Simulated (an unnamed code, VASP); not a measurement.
**Two plane-wave programs on TiTe2**

```
CELL_PARAMETERS angstrom
3.77700 0.00000 0.00000
-1.88850 3.27098 0.00000
0.00000 0.00000 6.49800
ATOMIC_POSITIONS crystal
Ti 0.00000 0.00000 0.00000
Te 0.66667 0.33333 0.26280
Te 0.33333 0.66667 0.73720
```

Alike in both runs: task relaxation of cell and atoms; functional PBEsol; k mesh 15 × 15 × 8; occupations gaussian, width 0.1 eV; no spin polarisation.

|  | VASP | unnamed code |
| --- | --- | --- |
| version | VASP 6.6.1 | unnamed code |
| potentials or method | VASP PAW PBE potentials, release 64 (Ti_sv, Te) | scalar-relativistic, plane waves, PAW |
| plane-wave cutoff (eV) | 600 | 420 |
| valence electrons in the cell | 24 | 44 |

```csv
,VASP,unnamed code,unnamed code less VASP
"gap on the k mesh at the Fermi level, each at its own relaxed structure (eV)",none,none,-
relaxed volume (Å³/atom),25.39,25.41,+0.020
relaxed length of the cell vector where the two differ most in proportion (Å),6.440,6.445,+0.0055
```

VASP's potentials were made for PBE, not for PBEsol. A gap of «none» marks a metal or a gap that the smearing closes. VASP's potentials hold 24 valence electrons a cell and the unnamed code's 44, so a difference there can come from the potentials and not from the codes.

Spin-orbit coupling is off throughout.

Cost of the runs:

- unnamed code: 157 s of wall time on 1 thread of an Arm Neoverse V1, started by `dft run input.yaml --threads 1 --pin off --max-ram 3072MiB --backend cpu --events-out ev --progress --plain --runs-dir out`.

Each run was timed once on a host shared with other jobs, which can slow it. The unnamed code's time covers its whole relaxation, of 6 steps. The unnamed code was a development build. These times show the scale of the cost.
